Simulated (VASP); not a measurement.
Input of a VASP 6.6.1 run:

The input INCAR:

```
SYSTEM = RbBr
  PREC = Accurate
  ENCUT = 520
  EDIFF = 1E-8
  ISMEAR = -1
  SIGMA = 0.03
  LREAL = .False.
  LASPH = .True.
  NELM = 60
  ALGO = Normal
  ISIF = 2
  LWAVE = .False.
  LCHARG = .False.
  GGA = PS
  LEFG = .True.
  NBANDS = 15
```

The input KPOINTS:

```
Automatic mesh
0
Gamma
  7 7 7
  0 0 0
```

The input POSCAR:

```
RbBr
1.0
    0.0000000000      3.4617750000      3.4275000000
    3.4617750000      0.0000000000      3.4275000000
    3.4617750000      3.4617750000      0.0000000000
Rb Br
1 1
Direct
    0.0000000000      0.0000000000      0.0000000000
    0.5000000000      0.5000000000      0.5000000000
```

Potentials or basis: VASP PAW PBE potentials, release 64 (Rb_sv, Br).

The run is started by

```sh
$ cat potpaw_PBE.64/Rb_sv/POTCAR potpaw_PBE.64/Br/POTCAR > POTCAR
$ mpirun -np 1 vasp_std > vasp.out
```

Question: What does it give for the pressure?

Answer: -0.3 GPa.

Question: What does it give for the band gap on the k mesh?

Answer: 4.16 eV.

Electric field gradients, principal values (V/Å²):
| atom | least | middle | greatest (by size) |
| --- | --- | --- | --- |
| 1 Rb | 1.517 | 1.517 | -3.033 |
| 2 Br | 1.047 | 1.048 | -2.095 |

Caveat: the cell differs from its parent crystal (equal xx and yy strain of +1 %); without QUAD_EFG the Cq values of the log hold for a quadrupole moment of 1 mb, not for the nuclei; the PAW data sets were made with another functional, which shifts forces and pressure a little. A k mesh can miss the band edges.

Time and hardware: the VASP run behind this (2 atoms in its input) took 56 s of wall time on one MPI rank of Intel Xeon Platinum 8259CL (Skylake/Cascade Lake). The host was shared with other jobs.
